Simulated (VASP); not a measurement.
# Mg (Im-3m) in VASP: notebook

Mg is run at these levels: PBE, LDA; tasks: single point.

Program: VASP 6.6.1. These are calculated values, not measurements. Logs are shortened: lines on timing, memory, paths and dates and some standing lists are left out, and cuts for length are marked.

## 1. The cell of the first run

The structure is cubic, space group Im-3m (No. 229). The conventional cell has a = 3.535 Å, b = 3.535 Å, c = 3.535 Å, α = 90.00°, β = 90.00°, γ = 90.00°. Mg (site symmetry m-3m) has 14 Mg at 3.06 to 3.54 Å within 4.0 Å.

## 2. Single point, PBE (volume scaled by 0.96)

Input file INCAR:

```
SYSTEM = Mg
ALGO     = Normal         ! electronic algorithm
EDIFF    = 1E-6           ! SCF threshold, eV
ENCUT    = 520            ! plane-wave cutoff, eV
GGA      = PE             ! functional
ISIF     = 2              ! what is computed and relaxed
ISMEAR   = -1             ! smearing method
LASPH    = .TRUE.         ! aspherical terms in the spheres
LCHARG   = .FALSE.        ! write CHGCAR
LREAL    = .FALSE.        ! projectors in reciprocal space
LWAVE    = .FALSE.        ! write WAVECAR
NBANDS   = 7              ! bands
NELM     = 80             ! most SCF steps
PREC     = Accurate       ! precision mode
SIGMA    = 0.05           ! smearing width, eV
```

Input file KPOINTS:

```
k-points
0
G
  13 13 13
  0 0 0
```

Input file POSCAR:

```
Mg
1.0
   -1.7676432646      1.7676432646      1.7676432646
    1.7676432646     -1.7676432646      1.7676432646
    1.7676432646      1.7676432646     -1.7676432646
Mg
1
Direct
    0.0000000000      0.0000000000      0.0000000000
```

Potentials or basis: VASP PAW PBE potentials, release 64 (Mg).

Started as:

```bash
$ cat potpaw_PBE.64/Mg/POTCAR > POTCAR
$ mpirun -np 1 vasp_std > vasp.out
```

OUTCAR:

```text
SYSTEM = Mg
   EDIFF = 1E-6
   ENCUT = 520
   GGA = PE
   ISIF = 2
   ISMEAR = -1
   LASPH = .TRUE.
   LREAL = .FALSE.
   NELM = 80
   PREC = Accurate

 ion  position               nearest neighbor table
   1  0.000  0.000  0.000-

  LATTYP: Found a body centered cubic cell.
 ALAT       =     3.5352865292

  Lattice vectors:

 A1 = (  -1.7676432646,   1.7676432646,   1.7676432646)
 A2 = (   1.7676432646,  -1.7676432646,   1.7676432646)
 A3 = (   1.7676432646,   1.7676432646,  -1.7676432646)

Analysis of symmetry for initial positions (statically):
=====================================================================
 Subroutine PRICEL returns:
 Original cell was already a primitive cell.

 Routine SETGRP: Setting up the symmetry group for a
 body centered cubic supercell.

 Subroutine GETGRP returns: Found 48 space group operations
 (whereof 48 operations were pure point group operations)
 out of a pool of 48 trial point group operations.

The static configuration has the point symmetry O_h .

Analysis of symmetry for dynamics (positions and initial velocities):
=====================================================================
 Subroutine PRICEL returns:
 Original cell was already a primitive cell.

 Routine SETGRP: Setting up the symmetry group for a
 body centered cubic supercell.

 Subroutine GETGRP returns: Found 48 space group operations
 (whereof 48 operations were pure point group operations)
 out of a pool of 48 trial point group operations.

The dynamic configuration has the point symmetry O_h .

 Subroutine INISYM returns: Found 48 space group operations
 (whereof 48 operations are pure point group operations),
 and found     1 'primitive' translations

----------------------------------------------------------------------------------------

                                     Primitive cell

  volume of cell :      22.0924

  direct lattice vectors                    reciprocal lattice vectors
    -1.767643265  1.767643265  1.767643265     0.000000000  0.282862504  0.282862504
     1.767643265 -1.767643265  1.767643265     0.282862504  0.000000000  0.282862504
     1.767643265  1.767643265 -1.767643265     0.282862504  0.282862504  0.000000000

  length of vectors
     3.061647944  3.061647944  3.061647944     0.400027989  0.400027989  0.400027989

  position of ions in fractional coordinates (direct lattice)
     0.000000000  0.000000000  0.000000000

  ion indices of the primitive-cell ions
   primitive index   ion index
                 1           1

----------------------------------------------------------------------------------------

 KPOINTS: k-points

Automatic generation of k-mesh.
 Grid dimensions read from file:
 generate k-points for:   13   13   13

 Generating k-lattice:

  Cartesian coordinates                     Fractional coordinates (reciprocal lattice)
     0.000000000  0.021758654  0.021758654     0.076923077  0.000000000  0.000000000
     0.021758654  0.000000000  0.021758654     0.000000000  0.076923077  0.000000000
     0.021758654  0.021758654  0.000000000     0.000000000  0.000000000  0.076923077

  Length of vectors
     0.030771384  0.030771384  0.030771384

  Shift w.r.t. Gamma in fractional coordinates (k-lattice)
     0.000000000  0.000000000  0.000000000

 Subroutine IBZKPT returns following result:
 ===========================================

 Found     84 irreducible k-points:

 Following reciprocal coordinates:
            Coordinates               Weight
  0.000000  0.000000  0.000000      1.000000
  0.076923  0.000000  0.000000     12.000000
  0.153846  0.000000  0.000000     12.000000
  0.230769  0.000000  0.000000     12.000000
  0.307692  0.000000  0.000000     12.000000
  0.384615  0.000000  0.000000     12.000000
[... 16 lines left out ...]
  0.153846  0.076923  0.076923     24.000000
  0.230769  0.076923  0.076923     24.000000
 [... further k-points ...]
   k-points           NKPTS =     84   k-points in BZ     NKDIM =     84   number of bands    NBANDS=      7
   number of dos      NEDOS =    301   number of ions     NIONS =      1
   total plane-waves  NPLWV =  13824
   dimension x,y,z NGX =    24 NGY =   24 NGZ =   24
   dimension x,y,z NGXF=    48 NGYF=   48 NGZF=   48
   ions per type =               1
   NGX,Y,Z   is equivalent  to a cutoff of  13.03, 13.03, 13.03 a.u.
   NGXF,Y,Z  is equivalent  to a cutoff of  26.06, 26.06, 26.06 a.u.
 SYSTEM =  Mg
   PREC   = accura    normal or accurate (medium, high low for compatibility)
   ISTART =      0    job   : 0-new  1-cont  2-samecut
   ICHARG =      2    charge: 1-file 2-atom 10-const
   ISPIN  =      1    spin polarized calculation?
   LNONCOLLINEAR =      F non collinear calculations
   LSORBIT =      F    spin-orbit coupling
   LASPH  =      T    aspherical Exc in radial PAW
   ENCUT  =  520.0 eV  38.22 Ry    6.18 a.u.   5.69  5.69  5.69*2*pi/ulx,y,z
   NELM   =     80;   NELMIN=  2; NELMDL= -5     # of ELM steps
   EDIFF  = 0.1E-05   stopping-criterion for ELM
   LREAL  =      F    real-space projection
   EDIFFG = 0.1E-04   stopping-criterion for IOM
   NSW    =      0    number of steps for IOM
   IBRION =     -1    ionic relax: 0-MD 1-quasi-New 2-CG
   NFREE  =      0    steps in history (QN), initial steepest desc. (CG)
   ISIF   =      2    stress and relaxation
   ISYM   =      2    0-nonsym 1-usesym 2-fastsym
   POTIM  = 0.5000    time-step for ionic-motion
   TEBEG  =    0.0;   TEEND  =   0.0 temperature during run
   PSTRESS=    0.0 pullay stress
   NELECT =       2.0000    total number of electrons
   NUPDOWN=      -1.0000    fix difference up-down
   EMIN   =  10.00;   EMAX   =-10.00  energy-range for DOS
   EFERMI =   0.00;   METHOD = LEGACY
   ISMEAR =    -1;   SIGMA  =   0.05  broadening in eV -4-tet -1-fermi 0-gaus
   EFERMI_NEDOS =   21; number of points for ismear=-14 and -15
   IALGO  =     38    algorithm
   IMIX   =      4    mixing-type and parameters
     AMIX     =   0.40;   BMIX     =  1.00
     AMIX_MAG =   1.60;   BMIX_MAG =  1.00
  volume/ion in A,a.u.               =      22.09       149.09
  Fermi-wavevector in a.u.,A,eV,Ry     =   0.735084  1.389107  7.351884  0.540348
  Thomas-Fermi vector in A             =   1.828194
   LORBIT       =      0    0 simple, 1 ext, 2 COOP (PROOUT), +10 PAW based schemes
   GGA     = PE    functional components
[... 5 lines left out ...]
 non-spin polarized calculation
  energy-cutoff  :      520.00
  volume of cell :       22.09
 maximum number of plane-waves:       610
   NGX = 11   NGY = 11   NGZ = 11

 number of electron       2.0000000 magnetization

 Free energy of the ion-electron system (eV)
  ---------------------------------------------------
  ext. energy  EPLUGINS =         0.00000000
  ---------------------------------------------------
  free energy    TOTEN  =        -1.47176265 eV

  energy without entropy =       -1.46645927  energy(sigma->0) =       -1.46911096

 E-fermi :   2.8879     XC(G=0):  -8.6137

 val. band max:        2.8690937944   @ k =  -0.4615  -0.4615   0.1538
 cond. band min:       2.9656329471   @ k =   0.3077   0.2308   0.1538
 fundamental gap:      0.0965391528
 Fermi energy:         2.8879406450

 k-point     1 :       0.0000    0.0000    0.0000
  band No.  band energies     occupation
      1      -4.2579      2.00000
      2      16.1317      0.00000
      3      16.1317      0.00000
      4      16.1317      0.00000
      5      18.1872      0.00000
      6      18.1872      0.00000
      7      18.4900      0.00000

 k-point     2 :       0.0769    0.0000    0.0000
  band No.  band energies     occupation
      1      -4.1150      2.00000
      2      14.5686      0.00000
      3      15.4476      0.00000
      4      15.5349      0.00000
      5      17.0201      0.00000
      6      17.2954      0.00000
      7      18.6682      0.00000

 k-point     3 :       0.1538    0.0000    0.0000
  band No.  band energies     occupation
      1      -3.6876      2.00000
      2      11.8770      0.00000
      3      14.3021      0.00000
      4      14.5939      0.00000
      5      15.8048      0.00000
      6      16.6905      0.00000
      7      19.0451      0.00000

 k-point     4 :       0.2308    0.0000    0.0000
  band No.  band energies     occupation
      1      -2.9796      2.00000
      2       9.2390      0.00000
      3      13.2714      0.00000
      4      13.7723      0.00000
      5      14.8182      0.00000
      6      16.0258      0.00000
      7      19.7453      0.00000

 k-point     5 :       0.3077    0.0000    0.0000
  band No.  band energies     occupation
      1      -1.9977      2.00000
      2       6.7908      0.00000
      3      12.4698      0.00000
      4      13.1435      0.00000
      5      14.0773      0.00000
      6      15.4097      0.00000
      7      20.5157      0.00000

 k-point     6 :       0.3846    0.0000    0.0000
  band No.  band energies     occupation
      1      -0.7521      2.00000
      2       4.5645      0.00000
      3      11.9274      0.00000
      4      12.7223      0.00000
      5      13.5841      0.00000
      6      14.9495      0.00000
      7      21.3937      0.00000

 k-point     7 :       0.4615    0.0000    0.0000
  band No.  band energies     occupation
      1       0.7238      2.00000
      2       2.5979      1.99396
      3      11.6544      0.00000
      4      12.5116      0.00000
      5      13.3377      0.00000
      6      14.7059      0.00000
      7      22.2208      0.00000
[... 121 lines left out ...]
 k-point    20 :       0.3846    0.2308   -0.0000
  band No.  band energies     occupation
      1       2.1875      2.00000
      2       2.8397      1.44852
      3       6.1472      0.00000
      4      11.3535      0.00000
      5      16.3550      0.00000
      6      19.2663      0.00000
      7      19.6721      0.00000

 k-point    21 :       0.3077    0.3077    0.0000
  band No.  band energies     occupation
      1       2.2932      1.99999
      2       3.7502      0.00000
      3       4.7599      0.00000
      4      11.2292      0.00000
      5      17.4613      0.00000
      6      18.1707      0.00000
      7      19.7222      0.00000

 k-point    22 :       0.0769    0.0769    0.0769
  band No.  band energies     occupation
      1      -3.4038      2.00000
      2      11.8408      0.00000
      3      11.8408      0.00000
      4      12.9671      0.00000
      5      18.0404      0.00000
      6      18.0404      0.00000
      7      19.2288      0.00000

 k-point    23 :       0.1538    0.0769    0.0769
  band No.  band energies     occupation
      1      -2.6980      2.00000
      2       9.4069      0.00000
      3      10.7949      0.00000
      4      11.9049      0.00000
      5      17.7010      0.00000
      6      18.0549      0.00000
      7      19.8881      0.00000

 k-point    24 :       0.2308    0.0769    0.0769
  band No.  band energies     occupation
      1      -1.7192      2.00000
      2       7.0145      0.00000
      3      10.0044      0.00000
      4      11.1649      0.00000
      5      17.0340      0.00000
      6      17.6735      0.00000
      7      20.7044      0.00000

 [... further k-points ...]
[... 5 lines left out ...]
  --------------------------------------------------------------------------------------
  -------------------------------------------------------------------------------------
  Total        0.1935989      0.1935989      0.1935989     -0.0000000     -0.0000000      0.0000000
  in kB       14.0400834     14.0400834     14.0400834     -0.0000000     -0.0000000      0.0000000
  external PRESSURE =      14.0400834 kB  Pullay stress =       0.0000000 kB

 VOLUME and BASIS-vectors are now :
 -----------------------------------------------------------------------------
  energy-cutoff  :      520.00
  volume of cell :       22.09
      direct lattice vectors                 reciprocal lattice vectors
    -1.767643265  1.767643265  1.767643265     0.000000000  0.282862504  0.282862504
     1.767643265 -1.767643265  1.767643265     0.282862504  0.000000000  0.282862504
     1.767643265  1.767643265 -1.767643265     0.282862504  0.282862504  0.000000000

 POSITION                                       TOTAL-FORCE (eV/Angst)
 -----------------------------------------------------------------------------------
      0.00000      0.00000      0.00000         0.000000      0.000000     -0.000000
 -----------------------------------------------------------------------------------
    total drift:                                0.000000     -0.000000     -0.000000

  FREE ENERGIE OF THE ION-ELECTRON SYSTEM (eV)
  ---------------------------------------------------
  free  energy   TOTEN  =        -1.4717626543 eV

  energy  without entropy=       -1.4664592734  energy(sigma->0) =       -1.46911096
```

It took 12 s on 1 thread of Intel Xeon 8259CL, shared host; peak memory 0.14 GiB.

Results:

```
Free energy            : -1.4718 eV
Pressure               : 1.4 GPa
Band gap on the k mesh : zero (band 1 reaches 5.41 eV, above the bottom of band 2 at 2.05 eV)
```

[end of part 1 of 2]
